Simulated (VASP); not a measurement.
# Ti (Fd-3m) in VASP: further runs, part 2 of 2

VASP 6.6.1.

## 4. Single point, PBE

The input, INCAR:

```
SYSTEM = Ti
  PREC = Accurate
  ENCUT = 520
  EDIFF = 1E-6
  ISMEAR = 0
  SIGMA = 0.1
  LREAL = .False.
  LASPH = .True.
  NELM = 60
  ALGO = Fast
  ISIF = 2
  LWAVE = .False.
  LCHARG = .True.
  GGA = PE
  LELF = .True.
  LVHAR = .True.
  NBANDS = 32
```

The input, KPOINTS:

```
Automatic mesh
0
Gamma
  10 10 8
  0 0 0
```

The input, POSCAR:

```
Ti
1.0
    2.8365593518      2.8365593518      0.0000000000
   -2.8365593518      2.8365593518      0.0000000000
    0.0000000000      0.0000000000      5.6731187036
Ti
4
Direct
    0.0000000000      0.0000000000      0.5000000000
    0.5000000000      0.5000000000      0.0000000000
    0.5000000000      0.0000000000      0.7500000000
    0.0000000000      0.5000000000      0.2500000000
```

Potentials or basis: VASP PAW PBE potentials, release 64 (Ti_sv).

Started as:

```console
cat potpaw_PBE.64/Ti_sv/POTCAR > POTCAR
mpirun -np 1 vasp_std > vasp.out
```

OUTCAR:

```text
SYSTEM = Ti
   PREC = Accurate
   ENCUT = 520
   EDIFF = 1E-6
   ISMEAR = 0
   LREAL = .False.
   LASPH = .True.
   NELM = 60
   ISIF = 2
   GGA = PE

 ion  position               nearest neighbor table
   1  0.000  0.000  0.500-   3 2.46   4 2.46   4 2.46   3 2.46
   2  0.500  0.500  0.000-   3 2.46   4 2.46   3 2.46   4 2.46
   3  0.500  0.000  0.750-   1 2.46   2 2.46   2 2.46   1 2.46
   4  0.000  0.500  0.250-   1 2.46   2 2.46   1 2.46   2 2.46

  LATTYP: Found a simple tetragonal cell.
 ALAT       =     4.0115007058
 C/A-ratio  =     1.4142135624

  Lattice vectors:

 A1 = (   2.8365593518,   2.8365593518,   0.0000000000)
 A2 = (  -2.8365593518,   2.8365593518,   0.0000000000)
 A3 = (   0.0000000000,   0.0000000000,   5.6731187036)

Analysis of symmetry for initial positions (statically):
=====================================================================
 Subroutine PRICEL returns following result:

  LATTYP: Found a face centered cubic cell.
 ALAT       =     5.6731187036

  Lattice vectors:

 A1 = (   0.0000000000,  -2.8365593518,  -2.8365593518)
 A2 = (   2.8365593518,   0.0000000000,  -2.8365593518)
 A3 = (   2.8365593518,  -2.8365593518,   0.0000000000)

   2 primitive cells build up your supercell.

 Routine SETGRP: Setting up the symmetry group for a
 simple tetragonal supercell.

 Subroutine GETGRP returns: Found 16 space group operations
 (whereof  8 operations were pure point group operations)
 out of a pool of 16 trial point group operations.

The static configuration has the point symmetry D_2d.
 The point group associated with its full space group is D_4h.

Analysis of symmetry for dynamics (positions and initial velocities):
=====================================================================
 Subroutine PRICEL returns following result:

[... 135 lines left out ...]
   EFERMI_NEDOS =   21; number of points for ismear=-14 and -15
   IALGO  =     68    algorithm
   IMIX   =      4    mixing-type and parameters
     AMIX     =   0.40;   BMIX     =  1.00
     AMIX_MAG =   1.60;   BMIX_MAG =  1.00
  volume/ion in A,a.u.               =      22.82       154.02
  Fermi-wavevector in a.u.,A,eV,Ry     =   1.321326  2.496944 23.754450  1.745903
  Thomas-Fermi vector in A             =   2.451088
   LORBIT       =      0    0 simple, 1 ext, 2 COOP (PROOUT), +10 PAW based schemes
   GGA     = PE    functional components
   LHFCALC =     F    Hartree Fock is set to
   AEXX    =    0.0000 exact exchange contribution
   IVDW    =     0    specifies the selected vdW correction
   LEPSILON=     F    determine dielectric tensor
   LRPA    =     F    only Hartree local field effects (RPA)
 non-spin polarized calculation
 RMM-DIIS sequential band-by-band and
 Gauss-broadening in eV      SIGMA  =   0.10
  energy-cutoff  :      520.00
  volume of cell :       91.29
 maximum number of plane-waves:      2486
 NGX is ok and might be reduce to    30
   NGX = 15   NGY = 15   NGZ = 21

 number of electron      47.9999990 magnetization

 Free energy of the ion-electron system (eV)
  ---------------------------------------------------
  ext. energy  EPLUGINS =         0.00000000
  ---------------------------------------------------
  free energy    TOTEN  =       -21.97189864 eV

  energy without entropy =      -21.89434119  energy(sigma->0) =      -21.93311991

 E-fermi :   5.3811     XC(G=0):  -9.9632

 val. band max:        5.3803580727   @ k =   0.5000   0.5000   0.3750
 cond. band min:       5.3817083373   @ k =   0.4000   0.4000   0.0000
 fundamental gap:      0.0013502646
 Fermi energy:         5.3810588786

 k-point     1 :       0.0000    0.0000    0.0000
  band No.  band energies     occupation
      1     -51.3471      2.00000
      2     -51.0986      2.00000
      3     -51.0986      2.00000
      4     -50.8450      2.00000
      5     -27.9778      2.00000
      6     -27.9778      2.00000
[... 829 lines left out ...]
     31       7.0147      0.00000
     32       7.1212      0.00000

 [... further k-points ...]

------------------------ aborting loop because EDIFF is reached ----------------------------------------

  FORCE on cell =-STRESS in cart. coord.  units (eV):
  Direction    XX          YY          ZZ          XY          YZ          ZX
  --------------------------------------------------------------------------------------
  -------------------------------------------------------------------------------------
  Total        0.0412069      0.0412069     -0.0070588      0.0000000      0.0000000     -0.0000000
  in kB        0.7231777      0.7231777     -0.1238822      0.0000000      0.0000000     -0.0000000
  external PRESSURE =       0.4408244 kB  Pullay stress =       0.0000000 kB

 VOLUME and BASIS-vectors are now :
 -----------------------------------------------------------------------------
  energy-cutoff  :      520.00
  volume of cell :       91.29
      direct lattice vectors                 reciprocal lattice vectors
     2.836559352  2.836559352  0.000000000     0.176269888  0.176269888  0.000000000
    -2.836559352  2.836559352  0.000000000    -0.176269888  0.176269888  0.000000000
     0.000000000  0.000000000  5.673118704     0.000000000  0.000000000  0.176269888

 POSITION                                       TOTAL-FORCE (eV/Angst)
 -----------------------------------------------------------------------------------
      0.00000      0.00000      2.83656        -0.000000     -0.000000      0.000000
      0.00000      2.83656      0.00000        -0.000000     -0.000000     -0.000000
      1.41828      1.41828      4.25484         0.000000      0.000000      0.000000
     -1.41828      1.41828      1.41828         0.000000      0.000000     -0.000000
 -----------------------------------------------------------------------------------
    total drift:                               -0.000000      0.000000      0.000000

  FREE ENERGIE OF THE ION-ELECTRON SYSTEM (eV)
  ---------------------------------------------------
  free  energy   TOTEN  =       -21.9718986421 eV

  energy  without entropy=      -21.8943411858  energy(sigma->0) =      -21.93311991
```

OSZICAR:

```text
N       E                     dE             d eps       ncg     rms          rms(c)
DAV:   1     0.630581153331E+03    0.63058E+03   -0.25159E+04  6776   0.178E+03
DAV:   2     0.521477606772E+02   -0.57843E+03   -0.56499E+03  6760   0.547E+02
DAV:   3    -0.132048214954E+02   -0.65353E+02   -0.62419E+02 11392   0.162E+02
[... 35 lines left out ...]
RMM:  39    -0.219718948414E+02   -0.13721E-05   -0.15671E-05  5627   0.867E-03    0.702E-04
RMM:  40    -0.219718960243E+02   -0.11829E-05   -0.13420E-05  5700   0.826E-03    0.630E-04
RMM:  41    -0.219718970277E+02   -0.10034E-05   -0.11612E-05  5766   0.789E-03    0.540E-04
RMM:  42    -0.219718979020E+02   -0.87427E-06   -0.10318E-05  5546   0.756E-03    0.408E-04
RMM:  43    -0.219718986421E+02   -0.74008E-06   -0.90290E-06  5567   0.738E-03
   1 F= -.21971899E+02 E0= -.21933120E+02  d E =-.775575E-01
```

Wall time 9.3 min (1 thread of Intel Xeon Platinum 8488C (Sapphire Rapids), shared host); peak memory 0.34 GiB.

What came out:

- Free energy: -21.9719 eV
- Pressure: 0.0 GPa
- Band gap on the k mesh: zero (bands 24 and 25 overlap by 0.16 eV)

## 5. The runs side by side

```csv
task,cell,k mesh,cutoff (eV),gap on the mesh (eV),pressure (GPa)
single point,"a = 4.012 Å, angles 60.0°, 2 atoms, atomic positions A",12 × 12 × 12,520,none,0.1
relaxation of cell and atoms,"relaxed from a = 4.012 Å, angles 60.0°, 2 atoms, atomic positions A",12 × 12 × 12,600,none,0.1
single point,"a = 4.012, b = 4.012, c = 5.673 Å, 4 atoms, atomic positions B",10 × 10 × 8,520,none,0.0
```

Alike in all rows: level PBE; potentials or basis VASP PAW PBE potentials, release 64 (Ti_sv); no spin polarisation; smearing gaussian 0.1 eV.

Caveats: the relaxation stopped at its first step, so nothing moved (at least some runs).

Absolute energies hang on the potentials; compare differences alone.
